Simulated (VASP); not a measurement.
# Sn4H (P4/mmm) in VASP: further runs, part 2 of 2

VASP 6.6.1. The steps go on from the part before.

## Step 3: Single point, PBE

This run uses another cell than the first one, of 28.17 Å³/atom.

File INCAR:

```
SYSTEM = Sn4H
  PREC = Accurate
  ENCUT = 500
  EDIFF = 1E-6
  ISMEAR = 0
  SIGMA = 0.1
  LREAL = .False.
  LASPH = .True.
  NELM = 120
  ALGO = Normal
  ISIF = 2
  LWAVE = .False.
  LCHARG = .False.
  GGA = PE
  NBANDS = 36
  GGA_COMPAT = .False.
```

File KPOINTS:

```
regular mesh
0
Gamma
  4 4 2
  0 0 0
```

File POSCAR:

```
Sn4H
1.0
    4.2453850281      0.0000000000      0.0000000000
    0.0000000000      4.2453850281      0.0000000000
    0.0000000000      0.0000000000      7.8136670027
Sn H
4 1
Direct
    0.0000000000      0.0000000000      0.2504802166
    0.0000000000      0.0000000000      0.7495197834
    0.5000000000      0.5000000000      0.1879180098
    0.5000000000      0.5000000000      0.8120819902
    0.0000000000      0.0000000000      0.5000000000
```

Potentials or basis: VASP PAW PBE potentials, release 64 (Sn_d, H).

On the command line:

```
> cat potpaw_PBE.64/Sn_d/POTCAR potpaw_PBE.64/H/POTCAR > POTCAR
> mpirun -np 1 vasp_std > vasp.out
```

Wall time 82 s (1 thread of Intel Xeon 8481C, shared host); peak memory 0.24 GiB.

Results (log left out):

- Free energy: -17.9697 eV
- Pressure: -0.3 GPa
- Largest force: 0.039 eV/Å
- Band gap on the k mesh: zero (an odd number of electrons rules out a gap without spin polarisation)

Forces in eV/Å, atoms in the order of the input:
```
Sn   0.000  0.000 -0.039
Sn   0.000  0.000  0.039
Sn   0.000  0.000 -0.009
Sn   0.000  0.000  0.009
H    0.000  0.000  0.000
```

Stress tensor (GPa, compression positive):
```
-0.23  0.00  0.00
 0.00 -0.23  0.00
 0.00  0.00 -0.39
```

Levels at points of the mesh, in eV from the Fermi level:
```
           k point  band 27  band 28  band 29  band 30  band 31  band 32
(0.00, 0.00, 0.00)    -1.51    -1.26    -0.52    -0.52     1.09     3.43
(0.50, 0.00, 0.00)     0.85     1.04     1.76     1.86     2.05     2.21
(0.50, 0.50, 0.00)    -3.59    -3.07    -3.07    -0.87     2.43     2.43
(0.00, 0.00, 0.50)    -1.34    -1.06    -0.77    -0.77     2.43     2.50
(0.50, 0.00, 0.50)    -0.62     0.92     1.33     1.37     1.43     2.07
(0.50, 0.50, 0.50)    -3.35    -3.35    -2.44    -0.21     0.43     2.95
```

Caveat: the k points lie up to 0.40 Å⁻¹ apart, too coarse for converged energies and pressures of a metal; spin-orbit coupling is left out, which moves the levels of the heavy elements.

## Step 4: Single point, PBE

This run uses another cell than the first one, of 29.54 Å³/atom.

File INCAR:

```
PREC = Accurate
ENCUT = 500
EDIFF = 1E-6
ISMEAR = 0
SIGMA = 0.2
LREAL = F
LASPH = T
NELM = 120
ALGO = Normal
ISIF = 2
LWAVE = F
LCHARG = F
GGA = PE
NBANDS = 36
GGA_COMPAT = F
```

File KPOINTS:

```
Automatic mesh
0
Gamma
  4 4 3
```

File POSCAR:

```
Sn4H
1.0
    4.0331740420      0.0000000000      0.0000000000
    0.0000000000      4.0331740420      0.0000000000
    0.0000000000      0.0000000000      9.0793273043
Sn H
4 1
Direct
    0.5000000000      0.5000000000      0.1552919642
    0.5000000000      0.5000000000      0.8447080358
    0.5000000000      0.5000000000      0.5000000000
    0.0000000000      0.0000000000      0.5000000000
    0.0000000000      0.0000000000      0.0000000000
```

Potentials or basis: VASP PAW PBE potentials, release 64 (Sn_d, H).

On the command line:

```
> cat potpaw_PBE.64/Sn_d/POTCAR potpaw_PBE.64/H/POTCAR > POTCAR
> mpirun -np 1 vasp_std > vasp.out
```

OUTCAR:

```text
PREC = Accurate
   ENCUT = 500
   EDIFF = 1E-6
   ISMEAR = 0
   LREAL = F
   LASPH = T
   NELM = 120
   ISIF = 2
   GGA = PE

 ion  position               nearest neighbor table
   1  0.500  0.500  0.155-   2 2.82   3 3.13
   2  0.500  0.500  0.845-   1 2.82   3 3.13
   3  0.500  0.500  0.500-   4 2.85   4 2.85   4 2.85   4 2.85   1 3.13   2 3.13
   4  0.000  0.000  0.500-   3 2.85   3 2.85   3 2.85   3 2.85
   5  0.000  0.000  0.000-
[... 657 lines left out ...]
  Direction    XX          YY          ZZ          XY          YZ          ZX
  --------------------------------------------------------------------------------------
  -------------------------------------------------------------------------------------
  Total       -0.0960793     -0.0960793     -0.1591716      0.0000000      0.0000000      0.0000000
  in kB       -1.0423002     -1.0423002     -1.7267466      0.0000000      0.0000000      0.0000000
  external PRESSURE =      -1.2704490 kB  Pullay stress =       0.0000000 kB

 VOLUME and BASIS-vectors are now :
 -----------------------------------------------------------------------------
  energy-cutoff  :      500.00
  volume of cell :      147.69
      direct lattice vectors                 reciprocal lattice vectors
     4.033174042  0.000000000  0.000000000     0.247943677  0.000000000  0.000000000
     0.000000000  4.033174042  0.000000000     0.000000000  0.247943677  0.000000000
     0.000000000  0.000000000  9.079327304     0.000000000  0.000000000  0.110140318

 POSITION                                       TOTAL-FORCE (eV/Angst)
 -----------------------------------------------------------------------------------
      2.01659      2.01659      1.40995         0.000000     -0.000000     -0.054475
      2.01659      2.01659      7.66938         0.000000      0.000000      0.054475
      2.01659      2.01659      4.53966         0.000000      0.000000      0.000000
      0.00000      0.00000      4.53966         0.000000      0.000000      0.000000
      0.00000      0.00000      0.00000         0.000000      0.000000      0.000000
 -----------------------------------------------------------------------------------
    total drift:                                0.000000      0.000000      0.000000

  FREE ENERGIE OF THE ION-ELECTRON SYSTEM (eV)
  ---------------------------------------------------
  free  energy   TOTEN  =       -15.1572921638 eV

  energy  without entropy=      -15.0712549962  energy(sigma->0) =      -15.11427358
```

stdout:

```text
POSCAR found type information on POSCAR SnH
 POSCAR found :  2 types and       5 ions
 scaLAPACK will be used
 LDA part: xc-table for (Slater+PW92), standard interpolation
 POSCAR, INCAR and KPOINTS ok, starting setup
 FFT: planning ... GRIDC
 FFT: planning ... GRID_SOFT
 FFT: planning ... GRID
 WAVECAR not read
 entering main loop
```

Wall time 50 s (1 thread of Intel Xeon 8481C, shared host); peak memory 0.25 GiB.

What came out:

- Free energy: -15.1573 eV
- Pressure: -0.1 GPa
- Largest force: 0.054 eV/Å
- Band gap on the k mesh: zero (an odd number of electrons rules out a gap without spin polarisation)

Forces on the atoms (eV/Å):
```
Sn   0.000  0.000 -0.054
Sn   0.000  0.000  0.054
Sn   0.000  0.000  0.000
Sn   0.000  0.000  0.000
H    0.000  0.000  0.000
```

Caveat: the k points lie up to 0.39 Å⁻¹ apart, too coarse for converged energies and pressures of a metal; spin-orbit coupling is left out, which moves the levels of the heavy elements.

## Step 5: Overview

```csv
cell,k mesh,smearing,gap on the mesh (eV),pressure (GPa),largest force (eV/Å)
"a = 4.583, b = 4.583, c = 5.509 Å, 5 atoms, atomic positions A",4 × 4 × 3,gaussian 0.2 eV,none,0.3,-
"a = 4.245, b = 4.245, c = 7.814 Å, 5 atoms, atomic positions B",4 × 4 × 2,gaussian 0.1 eV,none,-0.3,0.04
"a = 4.033, b = 4.033, c = 9.079 Å, 5 atoms, atomic positions C",4 × 4 × 3,gaussian 0.2 eV,none,-0.1,0.05
```

Alike in all rows: task single point; level PBE; potentials or basis VASP PAW PBE potentials, release 64 (Sn_d, H); no spin polarisation; cutoff (eV) 500.

Caveats: all runs use coarse meshes; spin-orbit coupling is left out, which moves the levels of the heavy elements.

Absolute energies hang on the potentials; compare differences alone.
